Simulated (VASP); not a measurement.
A run of VASP 6.6.1 is set up as follows.

File INCAR:

```
PREC = Accurate
ENCUT = 520
EDIFF = 1E-7
ISMEAR = 1
SIGMA = 0.05
LREAL = False
LASPH = True
NELM = 80
ALGO = Normal
ISIF = 2
LWAVE = False
LCHARG = True
GGA = CA
LELF = True
LVHAR = True
NBANDS = 26
```

The input KPOINTS:

```
regular mesh
0
Gamma
  6 6 3
```

POSCAR

```
LaI
1.0
    3.9292000000      0.0000000000      0.0000000000
   -1.9646000000      3.4027870000      0.0000000000
    0.0000000000      0.0000000000      9.7120000000
La I
2 2
Direct
    0.0000000000      0.0000000000      0.0000000000
   -0.0036734594     -0.0073469189      0.5000000000
    0.3333333333      0.6666666667      0.2500000000
    0.6666666667      0.3333333333      0.7500000000
```

Potentials or basis: VASP PAW LDA potentials, release 64 (La, I).

Command:

```sh
$ cat potpaw_LDA.64/La/POTCAR potpaw_LDA.64/I/POTCAR > POTCAR
$ mpirun -np 1 vasp_std > vasp.out
```

(1) What does it give for the band gap on the k mesh?

(2) Estimate the largest force.

(3) What does it give for the pressure?

Answers

(1) zero (band 18 reaches 8.85 eV, above the bottom of band 19 at 8.60 eV).

(2) 0.069 eV/Å.

(3) -3.2 GPa.

Caveat: spin-orbit coupling is left out, which moves the levels of the heavy elements.

The LDA single point behind this (4 atoms in its input) took 2.7 min of wall time on one MPI rank of Intel Xeon Platinum 8375C (Ice Lake). The host was shared, so the time is rough.
